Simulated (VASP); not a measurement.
# AlN in VASP: single point with PBE

Aim: the single point of AlN with PBE.

Program: VASP 6.6.1. These are calculated values, not measurements. Logs are shortened: lines on timing, memory, paths and dates and some standing lists are left out, and cuts for length are marked.

## 1. The cell of the first run

The cell holds a slab with vacuum, 16 atoms: a = 5.014 Å, b = 5.423 Å, c = 18.696 Å, α = 90.00°, β = 90.00°, γ = 90.00°.

## 2. Single point, PBE

The input, INCAR:

```
SYSTEM = AlN
PREC = Accurate
ENCUT = 520
EDIFF = 1E-6
ISMEAR = 0
SIGMA = 0.03
LREAL = .False.
LASPH = .True.
NELM = 120
ALGO = Normal
ISIF = 2
LWAVE = .False.
LCHARG = .False.
LDIPOL = .True.
IDIPOL = 3
DIPOL = 0.5 0.5 0.500
GGA = PE
NBANDS = 46
GGA_COMPAT = .False.
NELMDL = -8
```

The input, KPOINTS:

```
Automatic mesh
0
Gamma
  6 6 1
  0 0 0
```

The input, POSCAR:

```
AlN
1.0
    5.0135238002      0.0000000000      0.0000000000
    0.0000000000      5.4229394291      0.0000000000
    0.0000000000      0.0000000000     18.6964033189
Al N
8 8
Direct
   -0.0155621799      0.6349989505      0.3855870112
    0.4844378201      0.3650010495      0.3855870112
    0.0063010177      0.1630907545      0.4547236402
    0.5063010177      0.8369092455      0.4547236402
    0.0063010302      0.6630907835      0.5452763488
    0.5063010302      0.3369092165      0.5452763488
   -0.0155622068      0.1349989601      0.6144129901
    0.4844377932      0.8650010399      0.6144129901
    0.6302216812      0.6672938220      0.3749925221
    0.1302216812      0.3327061780      0.3749925221
    0.6250395074      0.1678879332      0.4580352190
    0.1250395074      0.8321120668      0.4580352190
    0.6250395061      0.6678879035      0.5419647896
    0.1250395061      0.3321120965      0.5419647896
    0.6302216441      0.1672938210      0.6250074790
    0.1302216441      0.8327061790      0.6250074790
```

Potentials or basis: VASP PAW PBE potentials, release 64 (Al, N).

Command:

```console
> cat potpaw_PBE.64/Al/POTCAR potpaw_PBE.64/N/POTCAR > POTCAR
> mpirun -np 1 vasp_std > vasp.out
```

OUTCAR:

```text
SYSTEM = AlN
   PREC = Accurate
   ENCUT = 520
   EDIFF = 1E-6
   ISMEAR = 0
   LREAL = .False.
   LASPH = .True.
   NELM = 120
   ISIF = 2
   GGA = PE
   NELMDL = -8

 ion  position               nearest neighbor table
   1  0.984  0.635  0.386-   9 1.80  10 1.81  12 1.86   3 2.87   2 2.90   2 2.90   4 2.94   5 2.99
                             4 3.12   3 3.14
   2  0.484  0.365  0.386-  10 1.80   9 1.81  11 1.86   4 2.87   1 2.90   1 2.90   3 2.94   6 2.99
                             3 3.12   4 3.14
   3  0.006  0.163  0.455-  10 1.86  12 1.89  11 1.91  14 1.96   1 2.87   2 2.94   7 2.99   4 3.07
                             4 3.07   2 3.12   1 3.14   6 3.17   6 3.17   5 3.20   5 3.20
   4  0.506  0.837  0.455-   9 1.86  11 1.89  12 1.91  13 1.96   2 2.87   1 2.94   8 2.99   3 3.07
                             3 3.07   1 3.12   2 3.14   5 3.17   5 3.17   6 3.20   6 3.20
   5  0.006  0.663  0.545-  16 1.86  14 1.89  13 1.91  12 1.96   7 2.87   8 2.94   1 2.99   6 3.07
                             6 3.07   8 3.12   7 3.14   4 3.17   4 3.17   3 3.20   3 3.20
   6  0.506  0.337  0.545-  15 1.86  13 1.89  14 1.91  11 1.96   8 2.87   7 2.94   2 2.99   5 3.07
                             5 3.07   7 3.12   8 3.14   3 3.17   3 3.17   4 3.20   4 3.20
   7  0.984  0.135  0.614-  15 1.80  16 1.81  14 1.86   5 2.87   8 2.90   8 2.90   6 2.94   3 2.99
                             6 3.12   5 3.14
   8  0.484  0.865  0.614-  16 1.80  15 1.81  13 1.86   6 2.87   7 2.90   7 2.90   5 2.94   4 2.99
                             5 3.12   6 3.14
   9  0.630  0.667  0.375-   1 1.80   2 1.81   4 1.86
  10  0.130  0.333  0.375-   2 1.80   1 1.81   3 1.86
  11  0.625  0.168  0.458-   2 1.86   4 1.89   3 1.91   6 1.96
  12  0.125  0.832  0.458-   1 1.86   3 1.89   4 1.91   5 1.96
  13  0.625  0.668  0.542-   8 1.86   6 1.89   5 1.91   4 1.96
  14  0.125  0.332  0.542-   7 1.86   5 1.89   6 1.91   3 1.96
  15  0.630  0.167  0.625-   7 1.80   8 1.81   6 1.86
  16  0.130  0.833  0.625-   8 1.80   7 1.81   5 1.86

  LATTYP: Found a simple orthorhombic cell.
 ALAT       =     5.0135238002
 B/A-ratio  =     1.0816622490
 C/A-ratio  =     3.7291940886

  Lattice vectors:

 A1 = (   5.0135238002,   0.0000000000,   0.0000000000)
 A2 = (   0.0000000000,   5.4229394291,   0.0000000000)
 A3 = (   0.0000000000,   0.0000000000,  18.6964033189)

Analysis of symmetry for initial positions (statically):
=====================================================================
 Subroutine PRICEL returns:
 Original cell was already a primitive cell.

 Routine SETGRP: Setting up the symmetry group for a
 simple orthorhombic supercell.

 Subroutine GETGRP returns: Found  4 space group operations
 (whereof  1 operations were pure point group operations)
 out of a pool of  8 trial point group operations.

The static configuration has the point symmetry C_1 .
 The point group associated with its full space group is C_2v.

Analysis of symmetry for dynamics (positions and initial velocities):
=====================================================================
 Subroutine PRICEL returns:
 Original cell was already a primitive cell.

 Routine SETGRP: Setting up the symmetry group for a
 simple orthorhombic supercell.

 Subroutine GETGRP returns: Found  4 space group operations
 (whereof  1 operations were pure point group operations)
 out of a pool of  8 trial point group operations.

The dynamic configuration has the point symmetry C_1 .
 The point group associated with its full space group is C_2v.

 Subroutine INISYM returns: Found  4 space group operations
 (whereof  1 operations are pure point group operations),
 and found     1 'primitive' translations

----------------------------------------------------------------------------------------

                                     Primitive cell

  volume of cell :     508.3185

  direct lattice vectors                    reciprocal lattice vectors
     5.013523800  0.000000000  0.000000000     0.199460507  0.000000000  0.000000000
     0.000000000  5.422939429  0.000000000     0.000000000  0.184401838  0.000000000
     0.000000000  0.000000000 18.696403319     0.000000000  0.000000000  0.053486223

  length of vectors
[... 44 lines left out ...]
 Grid dimensions read from file:
 generate k-points for:    6    6    1

 Generating k-lattice:

  Cartesian coordinates                     Fractional coordinates (reciprocal lattice)
     0.033243418  0.000000000  0.000000000     0.166666667  0.000000000  0.000000000
     0.000000000  0.030733640  0.000000000     0.000000000  0.166666667  0.000000000
     0.000000000  0.000000000  0.053486223     0.000000000  0.000000000  1.000000000

  Length of vectors
     0.033243418  0.030733640  0.053486223

  Shift w.r.t. Gamma in fractional coordinates (k-lattice)
     0.000000000  0.000000000  0.000000000

 Subroutine IBZKPT returns following result:
 ===========================================

 Found     16 irreducible k-points:

 Following reciprocal coordinates:
            Coordinates               Weight
  0.000000  0.000000  0.000000      1.000000
  0.166667  0.000000  0.000000      2.000000
  0.333333  0.000000  0.000000      2.000000
  0.500000  0.000000  0.000000      1.000000
  0.000000  0.166667  0.000000      2.000000
  0.166667  0.166667  0.000000      4.000000
[... 8 lines left out ...]
  0.333333  0.500000  0.000000      2.000000
  0.500000  0.500000  0.000000      1.000000
   k-points           NKPTS =     16   k-points in BZ     NKDIM =     16   number of bands    NBANDS=     46
   number of dos      NEDOS =    301   number of ions     NIONS =     16
   total plane-waves  NPLWV = 224000
   dimension x,y,z NGX =    40 NGY =   40 NGZ =  140
   dimension x,y,z NGXF=    80 NGYF=   80 NGZF=  280
   ions per type =               8   8
   NGX,Y,Z   is equivalent  to a cutoff of  13.26, 12.26, 12.45 a.u.
   NGXF,Y,Z  is equivalent  to a cutoff of  26.53, 24.52, 24.90 a.u.
 SYSTEM =  AlN
   PREC   = accura    normal or accurate (medium, high low for compatibility)
   ISTART =      0    job   : 0-new  1-cont  2-samecut
   ICHARG =      2    charge: 1-file 2-atom 10-const
   ISPIN  =      1    spin polarized calculation?
   LNONCOLLINEAR =      F non collinear calculations
   LSORBIT =      F    spin-orbit coupling
   LASPH  =      T    aspherical Exc in radial PAW
   ENCUT  =  520.0 eV  38.22 Ry    6.18 a.u.   9.32 10.08 34.76*2*pi/ulx,y,z
   NELM   =    120;   NELMIN=  2; NELMDL= -8     # of ELM steps
   EDIFF  = 0.1E-05   stopping-criterion for ELM
   LREAL  =      F    real-space projection
   EDIFFG = 0.1E-04   stopping-criterion for IOM
   NSW    =      0    number of steps for IOM
   IBRION =     -1    ionic relax: 0-MD 1-quasi-New 2-CG
   NFREE  =      0    steps in history (QN), initial steepest desc. (CG)
   ISIF   =      2    stress and relaxation
   ISYM   =      2    0-nonsym 1-usesym 2-fastsym
   POTIM  = 0.5000    time-step for ionic-motion
   TEBEG  =    0.0;   TEEND  =   0.0 temperature during run
   PSTRESS=    0.0 pullay stress
   NELECT =      64.0000    total number of electrons
   NUPDOWN=      -1.0000    fix difference up-down
   EMIN   =  10.00;   EMAX   =-10.00  energy-range for DOS
   EFERMI =   0.00;   METHOD = LEGACY
   ISMEAR =     0;   SIGMA  =   0.03  broadening in eV -4-tet -1-fermi 0-gaus
   EFERMI_NEDOS =   21; number of points for ismear=-14 and -15
   IALGO  =     38    algorithm
   IMIX   =      4    mixing-type and parameters
     AMIX     =   0.40;   BMIX     =  1.00
     AMIX_MAG =   1.60;   BMIX_MAG =  1.00
  volume/ion in A,a.u.               =      31.77       214.39
  Fermi-wavevector in a.u.,A,eV,Ry     =   0.820521  1.550559  9.160179  0.673254
  Thomas-Fermi vector in A             =   1.931518
   LORBIT       =      0    0 simple, 1 ext, 2 COOP (PROOUT), +10 PAW based schemes
   GGA     = PE    functional components
   LHFCALC =     F    Hartree Fock is set to
   AEXX    =    0.0000 exact exchange contribution
   IVDW    =     0    specifies the selected vdW correction
   LEPSILON=     F    determine dielectric tensor
   LRPA    =     F    only Hartree local field effects (RPA)
 non-spin polarized calculation
 Gauss-broadening in eV      SIGMA  =   0.03
  energy-cutoff  :      520.00
  volume of cell :      508.32
 maximum number of plane-waves:     13724
 NGX is ok and might be reduce to    40
   NGX = 19   NGY = 21   NGZ = 69

 number of electron      63.9999994 magnetization

 dipolmoment           0.000000      0.000000      0.000000 electrons x Angstroem

 Free energy of the ion-electron system (eV)
  ---------------------------------------------------
  ext. energy  EPLUGINS =         0.00000000
  ---------------------------------------------------
  free energy    TOTEN  =      -111.64254603 eV

  energy without entropy =     -111.64254603  energy(sigma->0) =     -111.64254603

 E-fermi :  -1.6641     XC(G=0):  -4.4430

 val. band max:       -1.8322441834   @ k =   0.0000   0.0000   0.0000
 cond. band min:       0.9307230237   @ k =   0.0000   0.0000   0.0000
 fundamental gap:      2.7629672071
 Fermi energy:        -1.6640537452

 k-point     1 :       0.0000    0.0000    0.0000
  band No.  band energies     occupation
      1     -16.7100      2.00000
      2     -15.5440      2.00000
      3     -14.9504      2.00000
      4     -14.8239      2.00000
      5     -14.4460      2.00000
      6     -14.3646      2.00000
[... 741 lines left out ...]
     43       4.8661      0.00000
     44       4.8661      0.00000
 [bands above 44 left out]

------------------------ aborting loop because EDIFF is reached ----------------------------------------

 vacuum level on the upper side and lower side of the slab       (xc-potential included)        -0.126        -0.126

  FORCE on cell =-STRESS in cart. coord.  units (eV):
  Direction    XX          YY          ZZ          XY          YZ          ZX
  --------------------------------------------------------------------------------------
  -------------------------------------------------------------------------------------
  Total        3.4987119      3.7009011     -0.1352195      0.0000000      0.0000000      0.0000000
  in kB       11.0276473     11.6649305     -0.4262005      0.0000000      0.0000000      0.0000000
  external PRESSURE =       7.4221258 kB  Pullay stress =       0.0000000 kB

 VOLUME and BASIS-vectors are now :
 -----------------------------------------------------------------------------
  energy-cutoff  :      520.00
  volume of cell :      508.32
      direct lattice vectors                 reciprocal lattice vectors
     5.013523800  0.000000000  0.000000000     0.199460507  0.000000000  0.000000000
     0.000000000  5.422939429  0.000000000     0.000000000  0.184401838  0.000000000
     0.000000000  0.000000000 18.696403319     0.000000000  0.000000000  0.053486223

 POSITION                                       TOTAL-FORCE (eV/Angst)
 -----------------------------------------------------------------------------------
      4.93550      3.44356      7.20909         0.000536      0.004106      0.006229
      2.42874      1.97938      7.20909         0.000536     -0.004106      0.006229
      0.03159      0.88443      8.50170        -0.004717     -0.004408      0.002612
      2.53835      4.53851      8.50170        -0.004717      0.004408      0.002612
      0.03159      3.59590     10.19471        -0.004717     -0.004408     -0.002612
      2.53835      1.82704     10.19471        -0.004717      0.004408     -0.002612
[... 8 lines left out ...]
      3.15963      0.90722     11.68539         0.000777      0.004270      0.003094
      0.65287      4.51572     11.68539         0.000777     -0.004270      0.003094
 -----------------------------------------------------------------------------------
    total drift:                                0.000058      0.000018     -0.000208

  FREE ENERGIE OF THE ION-ELECTRON SYSTEM (eV)
  ---------------------------------------------------
  free  energy   TOTEN  =      -111.6425460312 eV

  energy  without entropy=     -111.6425460312  energy(sigma->0) =     -111.64254603

 vacuum level on the upper side and lower side of the slab         3.891         3.891
```

It took 24 min on 1 thread of Oxide Virtual Turin-like, shared host; peak memory 0.6 GiB.

Results:

```yaml
Free_energy: -111.6425 eV
Largest_force: 0.007 eV/Å
Band_gap_on_the_k_mesh: 2.76 eV
```

Forces in eV/Å, atoms in the order of the input:
```
Al   0.001  0.004  0.006
Al   0.001 -0.004  0.006
Al  -0.005 -0.004  0.003
Al  -0.005  0.004  0.003
Al  -0.005 -0.004 -0.003
Al  -0.005  0.004 -0.003
Al   0.001  0.004 -0.006
Al   0.001 -0.004 -0.006
N    0.001  0.004 -0.003
N    0.001 -0.004 -0.003
N    0.003 -0.003  0.003
N    0.003  0.003  0.003
N    0.003 -0.003 -0.003
N    0.003  0.003 -0.003
N    0.001  0.004  0.003
N    0.001 -0.004  0.003
```
